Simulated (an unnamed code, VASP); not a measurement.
InSb3: VASP beside the unnamed code

```xyz
4
Lattice="0.0000 3.6621 3.6621 3.6621 0.0000 3.6621 3.6621 3.6621 0.0000" Properties=species:S:1:pos:R:3 pbc="T T T"
In    0.0000    0.0000   -0.4500
Sb    1.8310    1.8310    1.8310
Sb    5.4931    5.4931    5.4931
Sb    3.6621    3.6621    3.6621
```

Alike in both runs: task single point; functional PBEsol; dispersion D3(BJ); k mesh 12 × 12 × 12; occupations gaussian, width 0.15 eV; no spin polarisation.

|  | VASP | unnamed code |
| --- | --- | --- |
| version | VASP 6.6.1 | unnamed code |
| potentials or method | VASP PAW PBE potentials, release 64 (In_d, Sb) | scalar-relativistic, plane waves, PAW |
| plane-wave cutoff (eV) | 520 | 420 |
| valence electrons in the cell | 28 | 58 |

VASP gave:

```
gap on the k mesh at the Fermi level (eV)                     : none
pressure (GPa)                                                : 2.6
traceless stress, the component that is largest in VASP (GPa) : -0.88
rms of the force components (eV/Å)                            : 0.521
```

Q: Which values does the unnamed code return?

A: gap on the k mesh at the Fermi level (eV): none; pressure (GPa): 2.5; traceless stress, the component that is largest in VASP (GPa): -0.87; rms of the force components (eV/Å): 0.518.

VASP's potentials were made for PBE, not for PBEsol. Atom by atom the forces differ by 0.004 eV/Å (rms over components). A gap of «none» marks a metal or a gap that the smearing closes. VASP's potentials hold 28 valence electrons a cell and the unnamed code's 58, so a difference there can come from the potentials and not from the codes.

Neither program's run includes spin-orbit coupling.

Cost of the runs:

- unnamed code: 15 s of wall time on 1 thread of an AMD EPYC 9R45 (Zen 5), started by `dft run input.yaml --threads 1 --pin off --max-ram 2560MiB --backend cpu --events-out ev --progress --plain --runs-dir out`.

Each time is that of a single run on a host shared with other jobs, which can slow it. A run may also have computed things that aren't shown. The unnamed code was a development build. These times show the scale of the cost.
